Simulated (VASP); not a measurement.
# Ti in VASP: relaxation of the atoms with PBE

Aim: the relaxation of the atoms of Ti with PBE.

Everything below comes from runs of VASP 6.6.1. Logs are shortened: lines on timing, memory, paths and dates and some standing lists are left out, and cuts for length are marked.

## 1. The cell of the first run

The cell holds a slab with vacuum, 12 atoms: a = 4.580 Å, b = 4.580 Å, c = 24.913 Å, α = 90.00°, β = 90.00°, γ = 120.00°.

## 2. Relaxation of the atoms, PBE

INCAR

```
SYSTEM = Ti
PREC = Accurate
ENCUT = 520
EDIFF = 1E-6
ISMEAR = 0
SIGMA = 0.1
LREAL = .FALSE.
LASPH = .TRUE.
NELM = 60
ALGO = Normal
ISIF = 2
LWAVE = .FALSE.
LCHARG = .FALSE.
LDIPOL = .TRUE.
IDIPOL = 3
DIPOL = 0.5 0.5 0.491
GGA = PE
IBRION = 2
NSW = 80
EDIFFG = -0.02
KPAR = 4
```

KPOINTS

```
Automatic mesh
0
G
  9 9 1
  0 0 0
```

POSCAR

```
Ti
1.0
    4.5795363026      0.0000000000      0.0000000000
   -2.2897681513      3.9659947756      0.0000000000
    0.0000000000      0.0000000000     24.9126042603
Ti
12
Direct
    0.3333333333      0.6666666667      0.3010524280
    0.6666666667      0.3333333333      0.3010524280
    0.0000000000      0.0000000000      0.3578945914
    0.3333333333      0.6666666667      0.4147367549
    0.6666666667      0.3333333333      0.4147367549
    0.0000000000      0.0000000000      0.4715789183
    0.3333333333      0.6666666667      0.5284210817
    0.6666666667      0.3333333333      0.5284210817
    0.0000000000      0.0000000000      0.5852632451
    0.3333333333      0.6666666667      0.6421054086
    0.6666666667      0.3333333333      0.6421054086
    0.0000000000      0.0000000000      0.6989475720
```

Potentials or basis: VASP PAW PBE potentials, release 64 (Ti_sv).

The run is started by

```
cat potpaw_PBE.64/Ti_sv/POTCAR > POTCAR
mpirun -np 4 vasp_std > vasp.out
```

OUTCAR:

```text
SYSTEM = Ti
   PREC = Accurate
   ENCUT = 520
   EDIFF = 1E-6
   ISMEAR = 0
   LREAL = .FALSE.
   LASPH = .TRUE.
   NELM = 60
   ISIF = 2
   GGA = PE
   IBRION = 2
   NSW = 80
   EDIFFG = -0.02

 ion  position               nearest neighbor table
   1  0.333  0.667  0.301-   2 2.64   2 2.64   2 2.64   4 2.83
   2  0.667  0.333  0.301-   1 2.64   1 2.64   1 2.64   5 2.83
   3  0.000  0.000  0.358-   6 2.83
   4  0.333  0.667  0.415-   5 2.64   5 2.64   5 2.64   7 2.83   1 2.83
   5  0.667  0.333  0.415-   4 2.64   4 2.64   4 2.64   8 2.83   2 2.83
   6  0.000  0.000  0.472-   9 2.83   3 2.83
   7  0.333  0.667  0.528-   8 2.64   8 2.64   8 2.64   4 2.83  10 2.83
   8  0.667  0.333  0.528-   7 2.64   7 2.64   7 2.64   5 2.83  11 2.83
   9  0.000  0.000  0.585-   6 2.83  12 2.83
  10  0.333  0.667  0.642-  11 2.64  11 2.64  11 2.64   7 2.83
  11  0.667  0.333  0.642-  10 2.64  10 2.64  10 2.64   8 2.83
  12  0.000  0.000  0.699-   9 2.83

  LATTYP: Found a hexagonal cell.
 ALAT       =     4.5795363026
 C/A-ratio  =     5.4399840102

  Lattice vectors:

 A1 = (   4.5795363026,   0.0000000000,   0.0000000000)
 A2 = (  -2.2897681513,   3.9659947756,   0.0000000000)
 A3 = (   0.0000000000,   0.0000000000,  24.9126042603)

Analysis of symmetry for initial positions (statically):
=====================================================================
 Subroutine PRICEL returns:
 Original cell was already a primitive cell.

 Routine SETGRP: Setting up the symmetry group for a
 hexagonal supercell.

 Subroutine GETGRP returns: Found 12 space group operations
 (whereof 12 operations were pure point group operations)
 out of a pool of 24 trial point group operations.

The static configuration has the point symmetry C_6v.

Analysis of symmetry for dynamics (positions and initial velocities):
=====================================================================
 Subroutine PRICEL returns:
 Original cell was already a primitive cell.

 Routine SETGRP: Setting up the symmetry group for a
 hexagonal supercell.

 Subroutine GETGRP returns: Found 12 space group operations
 (whereof 12 operations were pure point group operations)
 out of a pool of 24 trial point group operations.

The dynamic configuration has the point symmetry C_6v.

 Subroutine INISYM returns: Found 12 space group operations
 (whereof 12 operations are pure point group operations),
 and found     1 'primitive' translations

----------------------------------------------------------------------------------------

                                     Primitive cell

  volume of cell :     452.4731

  direct lattice vectors                    reciprocal lattice vectors
     4.579536303  0.000000000  0.000000000     0.218362719  0.126071775  0.000000000
    -2.289768151  3.965994776  0.000000000     0.000000000  0.252143549  0.000000000
     0.000000000  0.000000000 24.912604260     0.000000000  0.000000000  0.040140324

  length of vectors
     4.579536303  4.579536303 24.912604260     0.252143549  0.252143549  0.040140324

  position of ions in fractional coordinates (direct lattice)
     0.333333333  0.666666667  0.301052428
     0.666666667  0.333333333  0.301052428
     0.000000000  0.000000000  0.357894591
     0.333333333  0.666666667  0.414736755
     0.666666667  0.333333333  0.414736755
     0.000000000  0.000000000  0.471578918
     0.333333333  0.666666667  0.528421082
     0.666666667  0.333333333  0.528421082
     0.000000000  0.000000000  0.585263245
     0.333333333  0.666666667  0.642105409
     0.666666667  0.333333333  0.642105409
     0.000000000  0.000000000  0.698947572

  ion indices of the primitive-cell ions
   primitive index   ion index
                 1           1
                 2           2
                 3           3
                 4           4
                 5           5
                 6           6
                 7           7
                 8           8
[... 28 lines left out ...]

 Found     12 irreducible k-points:

 Following reciprocal coordinates:
            Coordinates               Weight
  0.000000  0.000000  0.000000      1.000000
  0.111111  0.000000  0.000000      6.000000
  0.222222  0.000000  0.000000      6.000000
  0.333333  0.000000  0.000000      6.000000
  0.444444  0.000000  0.000000      6.000000
  0.111111  0.111111  0.000000      6.000000
  0.222222  0.111111  0.000000     12.000000
  0.333333  0.111111  0.000000     12.000000
  0.444444  0.111111  0.000000      6.000000
  0.222222  0.222222  0.000000      6.000000
  0.333333  0.222222  0.000000     12.000000
  0.333333  0.333333  0.000000      2.000000
   k-points           NKPTS =     12   k-points in BZ     NKDIM =     12   number of bands    NBANDS=     86
   number of dos      NEDOS =    301   number of ions     NIONS =     12
   total plane-waves  NPLWV = 248832
   dimension x,y,z NGX =    36 NGY =   36 NGZ =  192
   dimension x,y,z NGXF=    72 NGYF=   72 NGZF=  384
   ions per type =              12
   NGX,Y,Z   is equivalent  to a cutoff of  13.07, 13.07, 12.81 a.u.
   NGXF,Y,Z  is equivalent  to a cutoff of  26.14, 26.14, 25.62 a.u.
 SYSTEM =  Ti
   PREC   = accura    normal or accurate (medium, high low for compatibility)
   ISTART =      0    job   : 0-new  1-cont  2-samecut
   ICHARG =      2    charge: 1-file 2-atom 10-const
   ISPIN  =      1    spin polarized calculation?
   LNONCOLLINEAR =      F non collinear calculations
   LSORBIT =      F    spin-orbit coupling
   LASPH  =      T    aspherical Exc in radial PAW
   ENCUT  =  520.0 eV  38.22 Ry    6.18 a.u.   8.51  8.51 46.32*2*pi/ulx,y,z
   NELM   =     60;   NELMIN=  2; NELMDL= -5     # of ELM steps
   EDIFF  = 0.1E-05   stopping-criterion for ELM
   LREAL  =      F    real-space projection
   EDIFFG = -.2E-01   stopping-criterion for IOM
   NSW    =     80    number of steps for IOM
   IBRION =      2    ionic relax: 0-MD 1-quasi-New 2-CG
   NFREE  =      1    steps in history (QN), initial steepest desc. (CG)
   ISIF   =      2    stress and relaxation
   ISYM   =      2    0-nonsym 1-usesym 2-fastsym
   POTIM  = 0.5000    time-step for ionic-motion
   TEBEG  =    0.0;   TEEND  =   0.0 temperature during run
   PSTRESS=    0.0 pullay stress
   NELECT =     144.0000    total number of electrons
   NUPDOWN=      -1.0000    fix difference up-down
   EMIN   =  10.00;   EMAX   =-10.00  energy-range for DOS
   EFERMI =   0.00;   METHOD = LEGACY
   ISMEAR =     0;   SIGMA  =   0.10  broadening in eV -4-tet -1-fermi 0-gaus
   EFERMI_NEDOS =   21; number of points for ismear=-14 and -15
   IALGO  =     38    algorithm
   IMIX   =      4    mixing-type and parameters
     AMIX     =   0.40;   BMIX     =  1.00
     AMIX_MAG =   1.60;   BMIX_MAG =  1.00
  volume/ion in A,a.u.               =      37.71       254.45
  Fermi-wavevector in a.u.,A,eV,Ry     =   1.117716  2.112177 16.997605  1.249289
  Thomas-Fermi vector in A             =   2.254341
   LORBIT       =      0    0 simple, 1 ext, 2 COOP (PROOUT), +10 PAW based schemes
   GGA     = PE    functional components
   LHFCALC =     F    Hartree Fock is set to
   AEXX    =    0.0000 exact exchange contribution
   IVDW    =     0    specifies the selected vdW correction
   LEPSILON=     F    determine dielectric tensor
   LRPA    =     F    only Hartree local field effects (RPA)
 conjugate gradient relaxation of ions
 non-spin polarized calculation
 Gauss-broadening in eV      SIGMA  =   0.10
  energy-cutoff  :      520.00
  volume of cell :      452.47
 maximum number of plane-waves:     12279
 NGX is ok and might be reduce to    36

--------------------------------------- Ionic step        1  -------------------------------------------

 number of electron     143.9999972 magnetization

 Free energy of the ion-electron system (eV)
  ---------------------------------------------------
  ext. energy  EPLUGINS =         0.00000000
  ---------------------------------------------------
  free energy    TOTEN  =       -88.99366056 eV

  energy without entropy =      -88.92515013  energy(sigma->0) =      -88.95940534

------------------------ aborting loop because EDIFF is reached ----------------------------------------

  FORCE on cell =-STRESS in cart. coord.  units (eV):
  Direction    XX          YY          ZZ          XY          YZ          ZX
  --------------------------------------------------------------------------------------
  -------------------------------------------------------------------------------------
  Total       -4.9258657     -4.9258657     -6.1602905      0.0000000     -0.0000000      0.0000000
  in kB      -17.4421644    -17.4421644    -21.8131811      0.0000000     -0.0000000      0.0000000
  external PRESSURE =     -18.8991699 kB  Pullay stress =       0.0000000 kB
[... 257 lines left out ...]
  FREE ENERGIE OF THE ION-ELECTRON SYSTEM (eV)
  ---------------------------------------------------
  free  energy   TOTEN  =       -89.2358388018 eV

  energy  without entropy=      -89.1718512177  energy(sigma->0) =      -89.20384501

 dipolmoment           0.000000      0.000000      0.008011 electrons x Angstroem

--------------------------------------- Ionic step        7  -------------------------------------------

 number of electron     143.9999970 magnetization

------------------------ aborting loop because EDIFF is reached ----------------------------------------
[... 41 lines left out ...]
--------------------------------------- Ionic step        8  -------------------------------------------

 number of electron     143.9999967 magnetization

 dipolmoment           0.000000      0.000000     -0.027632 electrons x Angstroem

 Free energy of the ion-electron system (eV)
  ---------------------------------------------------
  ext. energy  EPLUGINS =         0.00000000
  ---------------------------------------------------
  free energy    TOTEN  =       -89.24392609 eV

  energy without entropy =      -89.17893157  energy(sigma->0) =      -89.21142883

 E-fermi :   1.9819     XC(G=0):  -6.0459

 val. band max:        1.9734428150   @ k =   0.3333   0.2222   0.0000
 cond. band min:       1.9986061509   @ k =   0.3333   0.3333   0.0000
 fundamental gap:      0.0251633359
 Fermi energy:         1.9819384251

 k-point     1 :       0.0000    0.0000    0.0000
  band No.  band energies     occupation
      1     -55.1672      2.00000
      2     -54.8712      2.00000
      3     -54.8175      2.00000
      4     -54.7527      2.00000
      5     -54.7241      2.00000
      6     -54.6487      2.00000
[... 1033 lines left out ...]
     83       2.8209      0.00000
     84       2.8209      0.00000
 [bands above 84 left out]

------------------------ aborting loop because EDIFF is reached ----------------------------------------

 vacuum level on the upper side and lower side of the slab       (xc-potential included)        -0.141         0.128

  FORCE on cell =-STRESS in cart. coord.  units (eV):
  Direction    XX          YY          ZZ          XY          YZ          ZX
  --------------------------------------------------------------------------------------
  -------------------------------------------------------------------------------------
  Total       -3.4235285     -3.4235285     -0.0494459      0.0000000      0.0000000     -0.0000000
  in kB      -12.1224880    -12.1224880     -0.1750845      0.0000000      0.0000000     -0.0000000
  external PRESSURE =      -8.1400202 kB  Pullay stress =       0.0000000 kB
[... 27 lines left out ...]
  FREE ENERGIE OF THE ION-ELECTRON SYSTEM (eV)
  ---------------------------------------------------
  free  energy   TOTEN  =       -89.2439260903 eV

  energy  without entropy=      -89.1789315688  energy(sigma->0) =      -89.21142883

 reached required accuracy - stopping structural energy minimisation

 vacuum level on the upper side and lower side of the slab         5.312         5.587
```

It took 29 min on 4 MPI ranks of Intel Xeon Platinum 8488C (Sapphire Rapids), shared host; peak memory 0.79 GiB.

What came out:

| Item | Value |
| --- | --- |
| Free energy | -89.2439 eV |
| Energy gained by relaxing | 20.9 meV/atom |
| Ionic steps | 8 |
| Largest force after relaxing | 0.015 eV/Å |
| Band gap on the k mesh | zero (bands 72 and 73 overlap by 0.29 eV) |

Forces on the atoms (eV/Å):
```
Ti   0.000  0.000 -0.009
Ti   0.000  0.000 -0.009
Ti   0.000  0.000 -0.008
Ti   0.000  0.000  0.011
Ti   0.000  0.000  0.011
Ti   0.000  0.000 -0.006
Ti   0.000  0.000  0.015
Ti   0.000  0.000  0.015
Ti   0.000  0.000  0.007
Ti   0.000  0.000 -0.014
Ti   0.000  0.000 -0.014
Ti   0.000  0.000 -0.001
```

The path:
```tsv
step	energy change (eV)	largest force (eV/Å)	pressure (GPa)
1	0.0000	1.1522	-1.89
2	-0.1511	0.6374	-1.69
3	-0.2203	0.2103	-1.36
4	-0.2298	0.1332	-1.31
5	-0.2360	0.1938	-1.21
6	-0.2422	0.1429	-1.12
7	-0.2486	0.1215	-0.88
8	-0.2503	0.0153	-0.81
```

Final structure:
```
CELL_PARAMETERS angstrom
4.57954 0.00000 0.00000
-2.28977 3.96599 0.00000
0.00000 0.00000 24.91260
ATOMIC_POSITIONS crystal
Ti 0.33333 0.66667 0.30741
Ti 0.66667 0.33333 0.30741
Ti 0.00000 0.00000 0.35558
Ti 0.33333 0.66667 0.41539
Ti 0.66667 0.33333 0.41539
Ti 0.00000 0.00000 0.47104
Ti 0.33333 0.66667 0.52733
Ti 0.66667 0.33333 0.52733
Ti 0.00000 0.00000 0.58544
Ti 0.33333 0.66667 0.64091
Ti 0.66667 0.33333 0.64091
Ti 0.00000 0.00000 0.69220
```

The gap in the log of VASP goes by the Fermi energy; the results here count the filled bands.